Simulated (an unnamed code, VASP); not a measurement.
One calculation of Cu, two programs

POSCAR

```
Cu
1.0
    0.0000000000      1.8617250000      1.8075000000
    1.8617250000      0.0000000000      1.8075000000
    1.8617250000      1.8617250000      0.0000000000
Cu
1
Direct
    0.0000000000      0.0000000000      0.0000000000
```

INCAR.step1

```
SYSTEM = Cu
PREC = Accurate
ENCUT = 520
ISMEAR = 0
SIGMA = 0.15
LREAL = .FALSE.
LASPH = .TRUE.
NELM = 80
NBANDS = 12
GGA = PE
ALGO = Normal
EDIFF = 1E-4
LWAVE = .TRUE.
LCHARG = .FALSE.
```

Contents of INCAR.step2:

```
SYSTEM = Cu
PREC = Accurate
ENCUT = 520
EDIFF = 1E-6
ISMEAR = 0
SIGMA = 0.15
LREAL = .FALSE.
LASPH = .TRUE.
NELM = 80
ALGO = Normal
ISIF = 2
LWAVE = .FALSE.
LCHARG = .FALSE.
METAGGA = R2SCAN
LMIXTAU = .TRUE.
NBANDS = 12
ISTART = 1
```

File KPOINTS:

```
Automatic mesh
0
G
  22 22 22
  0 0 0
```

Input for the unnamed code:

```yaml
crystal:
  lattice:
    - [0.0, 1.861725, 1.8075]
    - [1.861725, 0.0, 1.8075]
    - [1.861725, 1.861725, 0.0]
  atoms:
    - { symbol: Cu, position: [0.0, 0.0, 0.0] }
basis:
  ecutwfc: 500
kpoints:
  mp_grid: { grid: [22, 22, 22] }
hamiltonian:
  xc: r2scan
scf:
  occupations: { method: gaussian, width: 0.15 }
output:
  forces: true
  stress: true
  eigenvalues: true
```

Change from the starting cell: strain +0.030 along x and y, +0.000 along z, atoms carried along.

Alike in both runs: task single point; functional r2SCAN; k mesh 22 × 22 × 22; occupations gaussian, width 0.15 eV; no spin polarisation.

|  | VASP | unnamed code |
| --- | --- | --- |
| version | VASP 6.6.1 | unnamed code |
| potentials or method | VASP PAW PBE potentials, release 64 (Cu) | scalar-relativistic, plane waves, PAW |
| plane-wave cutoff (eV) | 520 | 500 |
| valence electrons in the cell | 11 | 19 |

```tsv
	VASP	unnamed code	unnamed code less VASP
gap on the k mesh at the Fermi level (eV)	none	none	-
pressure (GPa)	-11.2	-11.8	-0.54
traceless stress, the component that is largest in VASP (GPa)	0.87	0.87	-0.003
```

VASP's potentials were made for PBE, not for r2SCAN. A gap of «none» marks a metal or a gap that the smearing closes. The functional is the same, so the differences come from potentials, cutoffs and numerics. VASP's potentials hold 11 valence electrons a cell and the unnamed code's 19, so a difference there can come from the potentials and not from the codes.

Time and hardware:

- unnamed code: 37 s of wall time on 1 thread of an Intel Xeon at 2.5 GHz (Skylake/Cascade Lake), started by `dft run input.yaml --threads 1 --pin off --max-ram 2560MiB --backend cpu --events-out ev --progress --plain --runs-dir out`.

Each time is that of a single run on a shared host, so it is rough. A run may also have computed things that aren't shown. The unnamed code was a development build. These times show the scale of the cost.
